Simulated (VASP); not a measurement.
Here is a VASP 6.6.1 calculation.

Contents of INCAR:

```
  ALGO = Normal
  EDIFF = 1E-7
  ENCUT = 520
  GGA = PS
  ISIF = 2
  ISMEAR = -1
  LASPH = T
  LCHARG = F
  LREAL = F
  LWAVE = F
  NBANDS = 17
  NELM = 80
  PREC = Accurate
  SIGMA = 0.1
```

File KPOINTS:

```
k-points
0
Gamma
  17 17 16
```

POSCAR

```
Ni
1.0
   -2.9380871097      2.9384753567      1.2133086046
    2.9384753567     -2.9380871097      1.2133086046
    1.5300751700      1.5300751700     -1.2125975296
Ni
2
Direct
    0.0000237669      0.9999762331      1.0000000000
    0.7499762331      0.2500237669      0.5000000000
```

Potentials or basis: VASP PAW PBE potentials, release 64 (Ni).

Run with:

```console
$ cat potpaw_PBE.64/Ni/POTCAR > POTCAR
$ mpirun -np 1 vasp_std > vasp.out
```

**Question.** What does it give for the band gap on the k mesh?

**Answer.** Zero (bands 10 and 11 overlap by 0.72 eV).

**Question.** Estimate the pressure.

**Answer.** -7.9 GPa.

Stress tensor (GPa, compression positive):
```
-7.99  0.01 -0.02
 0.01 -7.99 -0.02
-0.02 -0.02 -7.61
```

Caveat: the cell stands under tension; the PAW data sets were made with another functional, which shifts forces and pressure a little; the run has no spin polarisation. Spin polarisation is off, so any magnetic state and its effect on volume and gap are missing.

The PBEsol single point behind this (2 atoms in its input) needed 2.7 min of wall time on one MPI rank of Intel Xeon 6975P-C (Granite Rapids). The host was shared with other jobs.
